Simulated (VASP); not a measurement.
Set up this calculation in VASP 6.6.1, as the native input.

| Quantity | Value |
| --- | --- |
| Task | single point |
| Functional | PBEsol |
| Potentials or basis | VASP PAW PBE potentials, release 64 (S, Na_pv) |
| Cutoff | 400 eV |
| k mesh | 2 × 2 × 2 |
| Occupations | fermi-dirac, width 0.146 eV |
| Spin | no spin polarisation |
| Dipole correction | no |
| Further INCAR settings | ALGO = Normal; EDIFF = 1e-06; NBANDS = 98 |

The structure of Na2S lies in POSCAR:

```
Na2S
1.0
    0.0000000000      6.5108649016      6.5108649016
    6.5108649016      0.0000000000      6.5108649016
    6.5108649016      6.5108649016      0.0000000000
S Na
8 16
Direct
    0.0171107067     -0.0019323854      0.0142716062
   -0.0335609022      0.0143831121      0.5171055691
    0.0012949892      0.5149886460     -0.0182759897
   -0.0083176353      0.5372257070      0.4709962572
    0.5213798860     -0.0127996820     -0.0084259159
    0.4749582501      0.0350629300      0.4941976294
    0.5788272460      0.4345462612     -0.0070463757
    0.4772753001      0.5119769878      0.5021084064
    0.1219551491      0.1526599791      0.1387366369
    0.3714626300      0.4070648124      0.3489502600
    0.1085551629      0.1277675105      0.6262381514
    0.3748376808      0.3364962310      0.8831589331
    0.1412201779      0.6059679566      0.1134750162
    0.3714654714      0.9105966088      0.3615379117
    0.1154190743      0.5549136796      0.6423994451
    0.3844999916      0.8766561104      0.8284035349
    0.5988460917      0.1330113607      0.1481239458
    0.8579349417      0.4089423664      0.3715702194
    0.6301494597      0.1177439575      0.6372947470
    0.9077014482      0.3355172520      0.8858860669
    0.6039685294      0.6127874807      0.1351421836
    0.8848713784      0.8741288732      0.3697190829
    0.6221524423      0.6235765235      0.6616367510
    0.8645639381      0.8755199326      0.8966317207
```

The input as run:

INCAR

```
ALGO     = Normal         # electronic algorithm
EDIFF    = 1E-6           # SCF threshold, eV
ENCUT    = 400            # plane-wave cutoff, eV
GGA      = PS             # functional
GGA_COMPAT= F            
ISIF     = 2              # what is computed and relaxed
ISMEAR   = -1             # smearing method
LASPH    = T              # aspherical terms in the spheres
LCHARG   = F              # write CHGCAR
LREAL    = F              # projectors in reciprocal space
LWAVE    = F              # write WAVECAR
NBANDS   = 98             # bands
NELM     = 120            # most SCF steps
PREC     = Accurate       # precision mode
SIGMA    = 0.146          # smearing width, eV
```

KPOINTS

```
k-points
0
Gamma
  2 2 2
```

Potentials or basis: VASP PAW PBE potentials, release 64 (S, Na_pv).

The run is started by

```bash
$ cat potpaw_PBE.64/S/POTCAR potpaw_PBE.64/Na_pv/POTCAR > POTCAR
$ mpirun -np 1 vasp_std > vasp.out
```

It gave:

- Pressure: 1.2 GPa
- Largest force: 2.482 eV/Å
- Band gap on the k mesh: 1.91 eV

Caveat: the structure was generated, so it needn't be the stable form of Na2S; the PAW data sets were made with another functional, which shifts forces and pressure a little.

Run time: 6.4 min on 1 thread of Oxide Virtual Turin-like Processor, on a shared host, peak memory 0.55 GiB.
